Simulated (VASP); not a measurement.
**HfW: single point with PBE**

HfW:

```
Hf W
1.0
     3.05764    0.00000    0.00000
    -1.52882    2.64800    0.00000
     0.00000    0.00000    4.58481
Hf W
1 1
Direct
  0.66667 0.33333 0.00000
  0.00000 0.00000 0.50000
```

| Item | Value |
| --- | --- |
| Program | VASP 6.6.1 |
| Task | single point |
| Functional | PBE |
| Potentials or basis | VASP PAW PBE potentials, release 64 (Hf_pv, W_sv) |
| Cutoff | 500 eV |
| k mesh | 6 × 6 × 4 |
| Occupations | gaussian, width 0.1 eV |
| Spin | no spin polarisation |

```json
{
  "Pressure": "4.4 GPa",
  "Band gap on the k mesh": "zero (bands 12 and 13 overlap by 1.49 eV)"
}
```

Stress tensor (GPa, compression positive):
```
2.13 0.00 0.00
0.00 2.13 0.00
0.00 0.00 8.94
```

Levels at points of the mesh, in eV from the Fermi level:
| k point | band 10 | band 11 | band 12 | band 13 | band 14 | band 15 |
| --- | --- | --- | --- | --- | --- | --- |
| (0.00, 0.00, 0.00) | -0.31 | -0.31 | 1.12 | 1.12 | 1.23 | 1.56 |
| (0.50, 0.00, 0.00) | -3.15 | -1.17 | -0.60 | 0.79 | 1.54 | 3.85 |
| (0.00, 0.00, 0.50) | -0.90 | -0.62 | -0.62 | 0.12 | 0.12 | 0.48 |
| (0.50, 0.00, 0.50) | -2.12 | -1.45 | 0.88 | 0.91 | 1.80 | 2.75 |

Run time: 8.4 s on 1 thread of Intel Xeon 8481C, on a shared host, peak memory 0.16 GiB.

Caveat: the k points lie up to 0.40 Å⁻¹ apart, too coarse for converged energies and pressures of a metal; spin-orbit coupling is left out, which moves the levels of the heavy elements.
